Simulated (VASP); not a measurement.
# WS2 in VASP: notebook, part 2 of 2

VASP 6.6.1.

### Step 4. Single point, PBE

INCAR reads:

```
PREC = Accurate ; ENCUT = 520
EDIFF = 1E-7 ; ISMEAR = 0
SIGMA = 0.01 ; LREAL = False
LASPH = True ; NELM = 60
ALGO = Normal ; ISIF = 2
LWAVE = False ; LCHARG = True
LDIPOL = True ; IDIPOL = 3
DIPOL = 0.5 0.5 0.292 ; GGA = PE
LELF = True ; LVHAR = True
LVACPOTAV = True ; NBANDS = 20
```

KPOINTS reads:

```
regular mesh
0
Gamma
  9 9 1
```

POSCAR reads:

```
WS2
1.0
    3.1803123180      0.0000000000      0.0000000000
   -1.5901561590      2.7542312593      0.0000000000
    0.0000000000      0.0000000000     30.8325707176
W S
1 2
Direct
    0.3333333333      0.6666666667      0.2918991116
    0.6666666667      0.3333333333      0.3424814092
    0.6666666667      0.3333333333      0.2413168140
```

Potentials or basis: VASP PAW PBE potentials, release 64 (W_sv, S).

Launch:

```sh
$ cat potpaw_PBE.64/W_sv/POTCAR potpaw_PBE.64/S/POTCAR > POTCAR
$ mpirun -np 1 vasp_std > vasp.out
```

OUTCAR:

```text
PREC = Accurate
   ENCUT = 520
   EDIFF = 1E-7
   ISMEAR = 0
   LREAL = False
   LASPH = True
   NELM = 60
   ISIF = 2
   GGA = PE

 ion  position               nearest neighbor table
   1  0.333  0.667  0.292-   2 2.41   3 2.41   2 2.41   3 2.41   2 2.41   3 2.41
   2  0.667  0.333  0.342-   1 2.41   1 2.41   1 2.41
   3  0.667  0.333  0.241-   1 2.41   1 2.41   1 2.41

  LATTYP: Found a hexagonal cell.
 ALAT       =     3.1803123180
 C/A-ratio  =     9.6948247954

  Lattice vectors:

 A1 = (   3.1803123180,   0.0000000000,   0.0000000000)
 A2 = (  -1.5901561590,   2.7542312593,   0.0000000000)
 A3 = (   0.0000000000,   0.0000000000,  30.8325707176)

Analysis of symmetry for initial positions (statically):
=====================================================================
 Subroutine PRICEL returns:
 Original cell was already a primitive cell.

 Routine SETGRP: Setting up the symmetry group for a
 hexagonal supercell.

 Subroutine GETGRP returns: Found 12 space group operations
 (whereof  6 operations were pure point group operations)
[... 161 lines left out ...]

 val. band max:       -3.2300019513   @ k =   0.3333   0.3333   0.0000
 cond. band min:      -1.4212097063   @ k =   0.3333   0.3333   0.0000
 fundamental gap:      1.8087922450
 Fermi energy:        -3.0855184661

 k-point     1 :       0.0000    0.0000    0.0000
  band No.  band energies     occupation
      1     -77.2381      2.00000
      2     -41.4780      2.00000
      3     -41.3294      2.00000
      4     -41.3294      2.00000
      5     -18.0141      2.00000
      6     -16.3456      2.00000
[... 265 lines left out ...]
     19       3.8738      0.00000
     20       6.1184      0.00000

------------------------ aborting loop because EDIFF is reached ----------------------------------------

 vacuum level on the upper side and lower side of the slab       (xc-potential included)        -0.114        -0.112

  FORCE on cell =-STRESS in cart. coord.  units (eV):
  Direction    XX          YY          ZZ          XY          YZ          ZX
  --------------------------------------------------------------------------------------
  -------------------------------------------------------------------------------------
  Total        0.5251628      0.5251628      0.8601454      0.0000000     -0.0000000      0.0000000
  in kB        3.1154775      3.1154775      5.1027294      0.0000000     -0.0000000      0.0000000
  external PRESSURE =       3.7778948 kB  Pullay stress =       0.0000000 kB

 VOLUME and BASIS-vectors are now :
 -----------------------------------------------------------------------------
  energy-cutoff  :      520.00
  volume of cell :      270.07
      direct lattice vectors                 reciprocal lattice vectors
     3.180312318  0.000000000  0.000000000     0.314434527  0.181538859  0.000000000
    -1.590156159  2.754231259  0.000000000     0.000000000  0.363077718  0.000000000
     0.000000000  0.000000000 30.832570718     0.000000000  0.000000000  0.032433235

 POSITION                                       TOTAL-FORCE (eV/Angst)
 -----------------------------------------------------------------------------------
     -0.00000      1.83615      9.00000        -0.000000      0.000000     -0.000000
      1.59016      0.91808     10.55958         0.000000      0.000000      0.284379
      1.59016      0.91808      7.44042         0.000000      0.000000     -0.284379
 -----------------------------------------------------------------------------------
    total drift:                                0.000000      0.000000     -0.000031

  FREE ENERGIE OF THE ION-ELECTRON SYSTEM (eV)
  ---------------------------------------------------
  free  energy   TOTEN  =       -23.6690793366 eV

  energy  without entropy=      -23.6690793366  energy(sigma->0) =      -23.66907934

 vacuum level on the upper side and lower side of the slab         2.471         2.471
```

OSZICAR:

```text
N       E                     dE             d eps       ncg     rms          rms(c)
DAV:   1     0.183344139539E+03    0.18334E+03   -0.12711E+04   592   0.979E+02
DAV:   2    -0.831861895303E+01   -0.19166E+03   -0.18582E+03   676   0.220E+02
DAV:   3    -0.248235118429E+02   -0.16505E+02   -0.16444E+02   708   0.663E+01
[... 18 lines left out ...]
DAV:  22    -0.236690775190E+02   -0.85644E-06   -0.21752E-08   480   0.712E-04    0.211E-03
DAV:  23    -0.236690784101E+02   -0.89104E-06   -0.19560E-08   440   0.601E-04    0.313E-04
DAV:  24    -0.236690789198E+02   -0.50975E-06   -0.64978E-09   420   0.291E-04    0.431E-04
DAV:  25    -0.236690792415E+02   -0.32170E-06   -0.31432E-09   424   0.172E-04    0.377E-04
DAV:  26    -0.236690793366E+02   -0.95078E-07   -0.35249E-10   340   0.158E-04
   1 F= -.23669079E+02 E0= -.23669079E+02  d E =-.304035E-94
```

Wall time 2.4 min (1 thread of Intel Xeon Platinum 8488C (Sapphire Rapids), shared host); peak memory 0.39 GiB.

What came out:

- Free energy: -23.6691 eV
- Largest force: 0.284 eV/Å
- Band gap on the k mesh: 1.81 eV
- Ionisation potential of the upper face: 5.70 eV

Forces in eV/Å, atoms in the order of the input:
```
W    0.000  0.000  0.000
S    0.000  0.000  0.284
S    0.000  0.000 -0.284
```

Caveat: spin-orbit coupling is left out, which moves the levels of the heavy elements.

### Step 5. Single point, PBE

INCAR reads:

```
SYSTEM = WS2
  PREC = Accurate
  ENCUT = 520
  EDIFF = 1E-6
  ISMEAR = 0
  SIGMA = 0.01
  LREAL = .FALSE.
  LASPH = .TRUE.
  NELM = 80
  ALGO = Normal
  ISIF = 2
  LWAVE = .FALSE.
  LCHARG = .TRUE.
  LDIPOL = .TRUE.
  IDIPOL = 3
  DIPOL = 0.5 0.5 0.292
  GGA = PE
  LELF = .TRUE.
  LVHAR = .TRUE.
  LVACPOTAV = .TRUE.
  NBANDS = 20
```

KPOINTS reads:

```
Automatic mesh
0
G
  9 9 1
  0 0 0
```

POSCAR is that of step 4.

Launch:

```sh
$ cat potpaw_PBE.64/W_sv/POTCAR potpaw_PBE.64/S/POTCAR > POTCAR
$ mpirun -np 1 vasp_std > vasp.out
```

Wall time 1.9 min (1 thread of Intel Xeon Platinum 8488C (Sapphire Rapids), shared host); peak memory 0.39 GiB.

The run converged. Its results:

```
Free energy            : -23.6691 eV
Largest force          : 0.284 eV/Å
Band gap on the k mesh : 1.81 eV
```

Forces on the atoms (eV/Å):
```
W    0.000  0.000  0.000
S    0.000  0.000  0.284
S    0.000  0.000 -0.284
```

Levels at points of the mesh, in eV from the valence-band top:
```tsv
k point	band 11	band 12	band 13	band 14	band 15	band 16
(0.00, 0.00, 0.00)	-1.65	-1.65	-0.01	2.90	2.90	3.08
```

Caveat: spin-orbit coupling is left out, which moves the levels of the heavy elements.

### Step 6. The runs side by side

```csv
level,k mesh,gap on the mesh (eV),largest force (eV/Å)
PBEsol,6 × 6 × 1,1.80,0.08
r2SCAN,6 × 6 × 1,1.92,0.02
PBE,9 × 9 × 1,1.81,0.28
```

Alike in all rows: task single point; potentials or basis VASP PAW PBE potentials, release 64 (W_sv, S); no spin polarisation; cell as given; cutoff (eV) 520; smearing gaussian 0.01 eV.

On the cell as given the gap runs from 1.80 eV (PBEsol) to 1.92 eV (r2SCAN); the meshes differ, which moves gaps too.

Caveats: spin-orbit coupling is left out, which moves the levels of the heavy elements; the PAW data sets were made with another functional, which shifts forces and pressure a little (at least some runs).

Absolute energies hang on the potentials; compare differences alone.
